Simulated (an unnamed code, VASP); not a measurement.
KCoF3 in VASP and in the unnamed code

The input INCAR:

```
ALGO     = Normal         # electronic algorithm
EDIFF    = 1E-6           # SCF threshold, eV
ENCUT    = 520            # plane-wave cutoff, eV
GGA      = CA             # functional
ISIF     = 2              # what is computed and relaxed
ISMEAR   = 0              # smearing method
ISPIN    = 2              # spin polarisation
LASPH    = True           # aspherical terms in the spheres
LCHARG   = False          # write CHGCAR
LDAU     = True           # DFT+U
LDAUJ    = 0 0 0        
LDAUL    = -1 2 -1        # shell
LDAUPRINT= 1            
LDAUTYPE = 2            
LDAUU    = 0 3 0          # U, eV
LMAXMIX  = 4              # l up to which the mixer works
LORBIT   = 11             # projections on sites
LREAL    = False          # projectors in reciprocal space
LWAVE    = False          # write WAVECAR
MAGMOM   = 0 2.85 0.08 0.08 0.08 # initial moments
NBANDS   = 32             # bands
NELM     = 150            # most SCF steps
PREC     = Accurate       # precision mode
SIGMA    = 0.05           # smearing width, eV
```

File KPOINTS:

```
k-points
0
Gamma
  5 5 5
```

The input POSCAR:

```
KCoF3
1.0
    4.0709990000      0.0000000000      0.0000000000
    0.0000000000      4.0709990000      0.0000000000
    0.0000000000      0.0000000000      4.0709990000
K Co F
1 1 3
Direct
    0.0000000000      0.0000000000      0.0000000000
    0.5000000000      0.5000000000      0.5000000000
    0.0000000000      0.5000000000      0.5000000000
    0.5000000000      0.0000000000      0.5000000000
    0.5000000000      0.5000000000      0.0000000000
```

Input for the unnamed code:

```yaml
crystal:
  lattice:
    - [4.070999, 0.0, 0.0]
    - [0.0, 4.070999, 0.0]
    - [0.0, 0.0, 4.070999]
  atoms:
    - { symbol: K, position: [0.0, 0.0, 0.0] }
    - { symbol: Co, position: [0.5, 0.5, 0.5], spin: 2.0 }
    - { symbol: F, position: [0.0, 0.5, 0.5] }
    - { symbol: F, position: [0.5, 0.0, 0.5] }
    - { symbol: F, position: [0.5, 0.5, 0.0] }
basis:
  ecutwfc: 420
  ecutrho_ratio: 4
kpoints:
  mp_grid: { grid: [5, 5, 5] }
hamiltonian:
  xc: lda
  hubbard:
    sites:
      - { site: 1, l: d, u_eff: 3.0, starting_ns: [{ spin: up, occupation_matrix: s1up }, { spin: down, occupation_matrix: s1down }] }
    occupation_matrices:
      s1up:
        matrix:
          - [0.97, 0.0, 0.0, 0.0, 0.0]
          - [0.0, 0.97, 0.0, 0.0, 0.0]
          - [0.0, 0.0, 0.97, 0.0, 0.0]
          - [0.0, 0.0, 0.0, 0.97, 0.0]
          - [0.0, 0.0, 0.0, 0.0, 0.97]
      s1down:
        matrix:
          - [0.69789, -0.36621, -0.02226, -0.16921, 0.14568]
          - [-0.36621, 0.44179, -0.08052, -0.07517, 0.27667]
          - [-0.02226, -0.08052, 0.89585, 0.20439, 0.12725]
          - [-0.16921, -0.07517, 0.20439, 0.20633, -0.25737]
          - [0.14568, 0.27667, 0.12725, -0.25737, 0.70813]
    ns_hold: { iters: 12 }
scf:
  occupations: { method: gaussian, width: 0.05 }
  lower_state_search: "off"
  max_iter: 150
output:
  forces: true
  stress: true
  eigenvalues: true
  populations: true
  hubbard: { sites: [{ site: 1, l: d }] }
magnetization:
  spin_polarized: true
```

Alike in both runs: task single point; functional LDA; k mesh 5 × 5 × 5; occupations gaussian, width 0.05 eV; collinear spin; Hubbard terms Co d U = 3.0 eV.

|  | VASP | unnamed code |
| --- | --- | --- |
| version | VASP 6.6.1 | unnamed code |
| potentials or method | VASP PAW LDA potentials, release 64 (K_sv, Co, F) | scalar-relativistic, plane waves, PAW |
| plane-wave cutoff (eV) | 520 | 420 |
| valence electrons in the cell | 39 | 47 |

```tsv
	VASP	unnamed code	unnamed code less VASP
pressure (GPa)	-7.7	-5.3	+2.34
net moment per atom (μB)	0.60	0.60	0.000
size of the moment on the site where the two differ most (μB)	2.75	2.60	-0.154
```

LDA's correlation is that of Perdew and Zunger in VASP and of Perdew and Wang (1992) in the unnamed code. Site moments also hang on the region over which each program counts them. The programs project onto different local orbitals, so the same U acts differently, and such runs can settle in different states. VASP's potentials hold 39 valence electrons a cell and the unnamed code's 47, so a difference there can come from the potentials and not from the codes. The unnamed code's warnings: specified occupation not kept, symmetry narrowed by occupation matrices.

How long it took:

|  | VASP | unnamed code |
| --- | --- | --- |
| wall time | not given | 16 s |
| run on | 1 core | 4 threads |
| processor | Intel Xeon 8481C | AMD EPYC 7B13 (Zen 3) |
| launch command | `mpirun -np 1 vasp_std > vasp.out` | `dft run input.yaml --threads 4 --pin off --max-ram 6144MiB --backend cpu --events-out ev --progress --plain --runs-dir out` |

Each time is that of a single run on a shared host, so it is rough. A time includes anything else that the run computed. The unnamed code was a development build. These times show the scale of the cost.
